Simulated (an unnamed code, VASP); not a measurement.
## SnO2 in VASP and in the unnamed code

```
Sn O
1.0
    -2.00550    2.00550    5.12274
     2.00550   -2.00550    5.12274
     2.00550    2.00550   -5.12274
Sn O
2 4
Direct
  0.75000 0.25000 0.50000
  0.00000 0.00000 0.00000
  0.59587 0.74047 0.85540
  0.95292 0.45292 0.50000
  0.20292 0.20292 0.00000
  0.54708 0.04708 0.50000
```

Alike in both runs: task single point; functional PBEsol; k mesh 10 × 10 × 10; occupations gaussian, width 0.05 eV; no spin polarisation.

|  | VASP | unnamed code |
| --- | --- | --- |
| version | VASP 6.6.1 | unnamed code |
| potentials or method | VASP PAW PBE potentials, release 64 (Sn_d, O) | scalar-relativistic, plane waves, PAW |
| plane-wave cutoff (eV) | 520 | 420 |
| valence electrons in the cell | 52 | 52 |

VASP gave:

| Quantity | Value |
| --- | --- |
| gap on the k mesh at the Fermi level (eV) | 0.22 |
| least direct gap on the mesh (eV) | 0.92 |
| pressure (GPa) | -1.5 |
| traceless stress, the component that is largest in VASP (GPa) | -1.23 |
| rms of the force components (eV/Å) | 0.991 |

**Question.** Estimate the unnamed code's values.

**Answer.** gap on the k mesh at the Fermi level (eV): 0.23; least direct gap on the mesh (eV): 0.93; pressure (GPa): -2.1; traceless stress, the component that is largest in VASP (GPa): -1.23; rms of the force components (eV/Å): 0.993.

VASP's potentials were made for PBE, not for PBEsol, and the unnamed code warns of the same on its side. Atom by atom the forces differ by 0.022 eV/Å (rms over components).

Cost of the runs:

|  | VASP | unnamed code |
| --- | --- | --- |
| wall time | not given | 130 s |
| run on | 1 MPI rank | 2 threads |
| processor | AMD EPYC 7R13 (Zen 3) | Arm Neoverse N1 |
| GPUs | 1 NVIDIA H100 GPU | none |
| launch command | `mpirun -np 1 vasp_std > vasp.out` | `dft run input.yaml --threads 2 --pin off --max-ram 4096MiB --backend cpu --events-out ev --progress --plain --runs-dir out` |

Each run was timed once on a host shared with other jobs, which can slow it. A time includes anything else that the run computed. The unnamed code was a development build. These times show the scale of the cost.
